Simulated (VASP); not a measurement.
Write the native input for VASP 6.6.1 that does the following.

| Quantity | Value |
| --- | --- |
| Task | single point |
| Functional | PBEsol |
| Potentials or basis | VASP PAW PBE potentials, release 64 (Ge_d, As, Pt) |
| Cutoff | 500 eV |
| k mesh | 4 × 4 × 4 |
| Occupations | fermi-dirac, width 0.03 eV |
| Spin | no spin polarisation |
| Dipole correction | no |
| Further INCAR settings | ALGO = Normal; EDIFF = 1e-06; NBANDS = 55 |

The structure of GeAs2Pt2 lies in POSCAR:

```
GeAs2Pt2
1.0
    2.6081089806     -4.5889088608     -0.0124231706
    2.6081089806      4.5889088608     -0.0124231706
   -2.1186557095      0.0000000000      7.1288500792
Ge As Pt
2 4 4
Direct
    0.1608615194      0.8391384806      0.0000000000
    0.8391384806      0.1608615194      0.0000000000
    0.7906338705      0.7906338705      0.5831737065
    0.2093661295      0.2093661295      0.4168262935
    0.4943600127      0.4943600127      0.1715979090
    0.5056399873      0.5056399873      0.8284020910
    0.3500287641     -0.0234389567      0.7066751237
    1.0234389567      0.6499712359      0.2933248763
    0.6499712359      1.0234389567      0.2933248763
   -0.0234389567      0.3500287641      0.7066751237
```

These files were run (other wordings do the same):

INCAR

```
  PREC = Accurate
  ENCUT = 500
  EDIFF = 1E-6
  ISMEAR = -1
  SIGMA = 0.03
  LREAL = F
  LASPH = T
  NELM = 120
  ALGO = Normal
  ISIF = 2
  LWAVE = F
  LCHARG = F
  GGA = PS
  NBANDS = 55
  GGA_COMPAT = F
```

KPOINTS

```
regular mesh
0
Gamma
  4 4 4
```

Potentials or basis: VASP PAW PBE potentials, release 64 (Ge_d, As, Pt).

Run with:

```console
$ cat potpaw_PBE.64/Ge_d/POTCAR potpaw_PBE.64/As/POTCAR potpaw_PBE.64/Pt/POTCAR > POTCAR
$ mpirun -np 1 vasp_std > vasp.out
```

It gave:

```yaml
Pressure: 0.2 GPa
Largest_force: 0.032 eV/Å
Band_gap_on_the_k_mesh: zero (bands 44 and 45 overlap by 0.89 eV)
```

Caveat: the PAW data sets were made with another functional, which shifts forces and pressure a little; spin-orbit coupling is left out, which moves the levels of the heavy elements.

Run time: 3.3 min on 1 thread of AMD EPYC 7R13 Processor (Zen 3), on a shared host, peak memory 0.36 GiB.
